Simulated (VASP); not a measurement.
# C (a cell with a defect) in VASP: single point with PBE

Aim: the single point of C (a cell with a defect) with PBE.

Program: VASP 6.6.1. These are calculated values, not measurements. Logs are shortened: lines on timing, memory, paths and dates and some standing lists are left out, and cuts for length are marked.

## (1) The cell of the first run

The cell holds a defect, 15 atoms: a = 5.061 Å, b = 5.061 Å, c = 5.061 Å, α = 60.00°, β = 60.00°, γ = 60.00°.

## (2) Single point, PBE, collinear spin

The input, INCAR:

```
PREC = Accurate ; ENCUT = 520
EDIFF = 1E-6 ; ISMEAR = -1
SIGMA = 0.1 ; LREAL = F
LASPH = T ; NELM = 200
ALGO = Normal ; ISIF = 2
LWAVE = F ; LCHARG = F
ISPIN = 2 ; MAGMOM = 0 0 0 0.25 0 0.25 0.25 0.25 0 0 0 0 0 0 0
LORBIT = 11 ; GGA = PE
NBANDS = 47 ; NELECT = 57.0
GGA_COMPAT = F
```

The input, KPOINTS:

```
Automatic mesh
0
Gamma
  6 6 6
```

The input, POSCAR:

```
C
1.0
    0.0000000000      3.5789387800      3.5789387800
    3.5789387800      0.0000000000      3.5789387800
    3.5789387800      3.5789387800      0.0000000000
C
15
Direct
    0.0000000000      0.0000000000      0.0000000000
    0.0000000000      0.0000000000      0.5000000000
    0.0000000000      0.5000000000      0.0000000000
    0.0000000000      0.5000000000      0.5000000000
    0.5000000000      0.0000000000      0.0000000000
    0.5000000000      0.0000000000      0.5000000000
    0.5000000000      0.5000000000      0.0000000000
    0.5000000000      0.5000000000      0.5000000000
    0.1250000000      0.1250000000      0.1250000000
    0.1250000000      0.1250000000      0.6250000000
    0.1250000000      0.6250000000      0.1250000000
    0.1250000000      0.6250000000      0.6250000000
    0.6250000000      0.1250000000      0.1250000000
    0.6250000000      0.1250000000      0.6250000000
    0.6250000000      0.6250000000      0.1250000000
```

Potentials or basis: VASP PAW PBE potentials, release 64 (C).

Started as:

```console
cat potpaw_PBE.64/C/POTCAR > POTCAR
mpirun -np 1 vasp_std > vasp.out
```

OUTCAR:

```text
PREC = Accurate
   ENCUT = 520
   EDIFF = 1E-6
   ISMEAR = -1
   LREAL = F
   LASPH = T
   NELM = 200
   ISIF = 2
   ISPIN = 2
   LORBIT = 11
   GGA = PE
   NELECT = 57.0

 ion  position               nearest neighbor table
   1  0.000  0.000  0.000-   9 1.55  10 1.55  11 1.55  13 1.55
   2  0.000  0.000  0.500-  10 1.55   9 1.55  12 1.55  14 1.55
   3  0.000  0.500  0.000-  11 1.55   9 1.55  12 1.55  15 1.55
   4  0.000  0.500  0.500-  12 1.55  11 1.55  10 1.55
   5  0.500  0.000  0.000-  13 1.55   9 1.55  14 1.55  15 1.55
   6  0.500  0.000  0.500-  14 1.55  13 1.55  10 1.55
   7  0.500  0.500  0.000-  15 1.55  13 1.55  11 1.55
   8  0.500  0.500  0.500-  12 1.55  14 1.55  15 1.55
   9  0.125  0.125  0.125-   1 1.55   2 1.55   3 1.55   5 1.55
  10  0.125  0.125  0.625-   2 1.55   1 1.55   4 1.55   6 1.55
  11  0.125  0.625  0.125-   3 1.55   1 1.55   4 1.55   7 1.55
  12  0.125  0.625  0.625-   4 1.55   3 1.55   2 1.55   8 1.55
  13  0.625  0.125  0.125-   5 1.55   1 1.55   6 1.55   7 1.55
  14  0.625  0.125  0.625-   6 1.55   5 1.55   2 1.55   8 1.55
  15  0.625  0.625  0.125-   7 1.55   5 1.55   3 1.55   8 1.55

  LATTYP: Found a face centered cubic cell.
 ALAT       =     7.1578775600

  Lattice vectors:

 A1 = (   0.0000000000,   3.5789387800,   3.5789387800)
 A2 = (   3.5789387800,   0.0000000000,   3.5789387800)
 A3 = (   3.5789387800,   3.5789387800,   0.0000000000)

Analysis of symmetry for initial positions (statically):
=====================================================================
 Subroutine PRICEL returns:
 Original cell was already a primitive cell.

 Routine SETGRP: Setting up the symmetry group for a
 face centered cubic supercell.

 Subroutine GETGRP returns: Found 24 space group operations
 (whereof  6 operations were pure point group operations)
 out of a pool of 48 trial point group operations.

The static configuration has the point symmetry C_3v.
 The point group associated with its full space group is T_d .

Analysis of symmetry for dynamics (positions and initial velocities):
=====================================================================
 Subroutine PRICEL returns:
 Original cell was already a primitive cell.

 Routine SETGRP: Setting up the symmetry group for a
 face centered cubic supercell.

 Subroutine GETGRP returns: Found 24 space group operations
 (whereof  6 operations were pure point group operations)
 out of a pool of 48 trial point group operations.

The dynamic configuration has the point symmetry C_3v.
 The point group associated with its full space group is T_d .

Analysis of structural, dynamic, and magnetic symmetry:
=====================================================================
 Subroutine PRICEL returns:
 Original cell was already a primitive cell.

 Routine SETGRP: Setting up the symmetry group for a
 face centered cubic supercell.

 Subroutine GETGRP returns: Found 24 space group operations
 (whereof  6 operations were pure point group operations)
 out of a pool of 48 trial point group operations.

The overall configuration has the point symmetry C_3v.
 The point group associated with its full space group is T_d .

 Subroutine INISYM returns: Found 24 space group operations
 (whereof  6 operations are pure point group operations),
 and found     1 'primitive' translations

----------------------------------------------------------------------------------------

                                     Primitive cell

  volume of cell :      91.6838

  direct lattice vectors                    reciprocal lattice vectors
     0.000000000  3.578938780  3.578938780    -0.139706218  0.139706218  0.139706218
     3.578938780  0.000000000  3.578938780     0.139706218 -0.139706218  0.139706218
     3.578938780  3.578938780  0.000000000     0.139706218  0.139706218 -0.139706218

  length of vectors
     5.061383762  5.061383762  5.061383762     0.241978267  0.241978267  0.241978267

  position of ions in fractional coordinates (direct lattice)
     0.000000000  0.000000000  0.000000000
     0.000000000  0.000000000  0.500000000
     0.000000000  0.500000000  0.000000000
     0.000000000  0.500000000  0.500000000
     0.500000000  0.000000000  0.000000000
     0.500000000  0.000000000  0.500000000
[... 99 lines left out ...]
   TEBEG  =    0.0;   TEEND  =   0.0 temperature during run
   PSTRESS=    0.0 pullay stress
   NELECT =      57.0000    total number of electrons
   NUPDOWN=      -1.0000    fix difference up-down
   EMIN   =  10.00;   EMAX   =-10.00  energy-range for DOS
   EFERMI =   0.00;   METHOD = LEGACY
   ISMEAR =    -1;   SIGMA  =   0.10  broadening in eV -4-tet -1-fermi 0-gaus
   EFERMI_NEDOS =   21; number of points for ismear=-14 and -15
   IALGO  =     38    algorithm
   IMIX   =      4    mixing-type and parameters
     AMIX     =   0.40;   BMIX     =  1.00
     AMIX_MAG =   1.60;   BMIX_MAG =  1.00
  volume/ion in A,a.u.               =       6.11        41.25
  Fermi-wavevector in a.u.,A,eV,Ry     =   1.397233  2.640388 26.562112  1.952260
  Thomas-Fermi vector in A             =   2.520509
   LORBIT       =     11    0 simple, 1 ext, 2 COOP (PROOUT), +10 PAW based schemes
   GGA     = PE    functional components
   LHFCALC =     F    Hartree Fock is set to
   AEXX    =    0.0000 exact exchange contribution
   IVDW    =     0    specifies the selected vdW correction
   LEPSILON=     F    determine dielectric tensor
   LRPA    =     F    only Hartree local field effects (RPA)
 spin polarized calculation
  energy-cutoff  :      520.00
  volume of cell :       91.68
 maximum number of plane-waves:      2497
 NGX is ok and might be reduce to    40

 number of electron      56.9999997 magnetization      -0.0001554

 number of electron      56.9999997 magnetization       0.0000109

 Free energy of the ion-electron system (eV)
  ---------------------------------------------------
  ext. energy  EPLUGINS =         0.00000000
  ---------------------------------------------------
  free energy    TOTEN  =      -154.01489572 eV

  energy without entropy =     -153.92326934  energy(sigma->0) =     -153.96908253

 E-fermi :   6.8701     XC(G=0): -12.6368

 val. band max:        6.8670509421   @ k =   0.5000   0.5000   0.0000
 cond. band min:       6.9050762746   @ k =   0.5000   0.0000   0.0000
 fundamental gap:      0.0380253325
 Fermi energy:         6.8700837064

 spin component 1

 k-point     1 :       0.0000    0.0000    0.0000
  band No.  band energies     occupation
      1     -12.0168      1.00000
      2      -6.7370      1.00000
      3      -6.7370      1.00000
      4      -6.7370      1.00000
      5      -5.9125      1.00000
      6      -4.0779      1.00000
[... 677 lines left out ...]
     39      18.2558      0.00000
     40      18.2749      0.00000
 Fermi energy:         6.8700837064

 spin component 2

 k-point     1 :       0.0000    0.0000    0.0000
  band No.  band energies     occupation
      1     -12.0168      1.00000
      2      -6.7370      1.00000
      3      -6.7370      1.00000
      4      -6.7370      1.00000
      5      -5.9125      1.00000
      6      -4.0779      1.00000
[... 677 lines left out ...]
     39      18.2559      0.00000
     40      18.2749      0.00000
 [bands above 40 left out]

------------------------ aborting loop because EDIFF is reached ----------------------------------------

  FORCE on cell =-STRESS in cart. coord.  units (eV):
  Direction    XX          YY          ZZ          XY          YZ          ZX
  --------------------------------------------------------------------------------------
  -------------------------------------------------------------------------------------
  Total      -43.6154341    -43.6154341    -43.6154341      0.0000000     -0.0000000      0.0000000
  in kB     -762.1807519   -762.1807519   -762.1807519      0.0000000     -0.0000000      0.0000000
  external PRESSURE =    -762.1807519 kB  Pullay stress =       0.0000000 kB

 VOLUME and BASIS-vectors are now :
 -----------------------------------------------------------------------------
  energy-cutoff  :      520.00
  volume of cell :       91.68
      direct lattice vectors                 reciprocal lattice vectors
     0.000000000  3.578938780  3.578938780    -0.139706218  0.139706218  0.139706218
     3.578938780  0.000000000  3.578938780     0.139706218 -0.139706218  0.139706218
     3.578938780  3.578938780  0.000000000     0.139706218  0.139706218 -0.139706218

 POSITION                                       TOTAL-FORCE (eV/Angst)
 -----------------------------------------------------------------------------------
      0.00000      0.00000      0.00000        -0.133358     -0.133358     -0.133358
      1.78947      1.78947      0.00000         0.133358      0.133358     -0.133358
      1.78947      0.00000      1.78947         0.133358     -0.133358      0.133358
      3.57894      1.78947      1.78947        -2.435651      2.435651      2.435651
      0.00000      1.78947      1.78947        -0.133358      0.133358      0.133358
      1.78947      3.57894      1.78947         2.435651     -2.435651      2.435651
      1.78947      1.78947      3.57894         2.435651      2.435651     -2.435651
      3.57894      3.57894      3.57894        -2.435651     -2.435651     -2.435651
      0.89473      0.89473      0.89473         0.000000      0.000000      0.000000
      2.68420      2.68420      0.89473         0.000000      0.000000     -1.426159
      2.68420      0.89473      2.68420         0.000000     -1.426159      0.000000
      4.47367      2.68420      2.68420         1.426159      0.000000      0.000000
      0.89473      2.68420      2.68420        -1.426159      0.000000      0.000000
      2.68420      4.47367      2.68420         0.000000      1.426159      0.000000
      2.68420      2.68420      4.47367         0.000000      0.000000      1.426159
 -----------------------------------------------------------------------------------
    total drift:                                0.000000      0.000000      0.000000

  FREE ENERGIE OF THE ION-ELECTRON SYSTEM (eV)
  ---------------------------------------------------
  free  energy   TOTEN  =      -154.0148957192 eV

  energy  without entropy=     -153.9232693448  energy(sigma->0) =     -153.96908253

 total charge

# of ion       s       p       d       tot
------------------------------------------
    1        0.827   1.626   0.000   2.454
    2        0.827   1.626   0.000   2.454
    3        0.827   1.626   0.000   2.454
    4        0.852   1.425   0.000   2.277
    5        0.827   1.626   0.000   2.454
    6        0.852   1.425   0.000   2.277
    7        0.852   1.425   0.000   2.277
    8        0.852   1.425   0.000   2.277
    9        0.830   1.620   0.000   2.451
   10        0.821   1.632   0.000   2.453
   11        0.821   1.632   0.000   2.453
   12        0.821   1.632   0.000   2.453
   13        0.821   1.632   0.000   2.453
   14        0.821   1.632   0.000   2.453
   15        0.821   1.632   0.000   2.453
--------------------------------------------------
tot         12.475  23.620   0.000  36.094

 magnetization (x)

# of ion       s       p       d       tot
------------------------------------------
    1       -0.000   0.000   0.000   0.000
    2       -0.000   0.000   0.000   0.000
    3       -0.000   0.000   0.000   0.000
    4       -0.000   0.000   0.000   0.000
    5       -0.000   0.000   0.000   0.000
    6       -0.000   0.000   0.000   0.000
    7       -0.000   0.000   0.000   0.000
    8       -0.000   0.000   0.000   0.000
    9       -0.000  -0.000   0.000  -0.000
   10        0.000   0.000   0.000   0.000
   11        0.000   0.000   0.000   0.000
   12        0.000   0.000   0.000   0.000
   13        0.000   0.000   0.000   0.000
   14        0.000   0.000   0.000   0.000
   15        0.000   0.000   0.000   0.000
--------------------------------------------------
tot         -0.000   0.000   0.000   0.000
```

Run time: 3.3 min. Hardware: 1 thread of Intel Xeon 8481C, shared host; peak memory 0.32 GiB.

Results:

```
Free energy                                           : -154.0149 eV
Largest force                                         : 4.219 eV/Å
Net moment                                            : 0.00 μB per cell
Valence electrons inside the program's atomic spheres : C 2.45, 2.28 (each value once)
```

Forces in eV/Å, atoms in the order of the input:
```
C   -0.133 -0.133 -0.133
C    0.133  0.133 -0.133
C    0.133 -0.133  0.133
C   -2.436  2.436  2.436
C   -0.133  0.133  0.133
C    2.436 -2.436  2.436
C    2.436  2.436 -2.436
C   -2.436 -2.436 -2.436
C    0.000  0.000  0.000
C    0.000  0.000 -1.426
C    0.000 -1.426  0.000
C    1.426  0.000  0.000
C   -1.426  0.000  0.000
C    0.000  1.426  0.000
C    0.000  0.000  1.426
```

Caveat: the cell carries a net charge on a neutralising background, which shifts energy and pressure; the cell is charged against a uniform background, so pressure and absolute levels hang on convention.
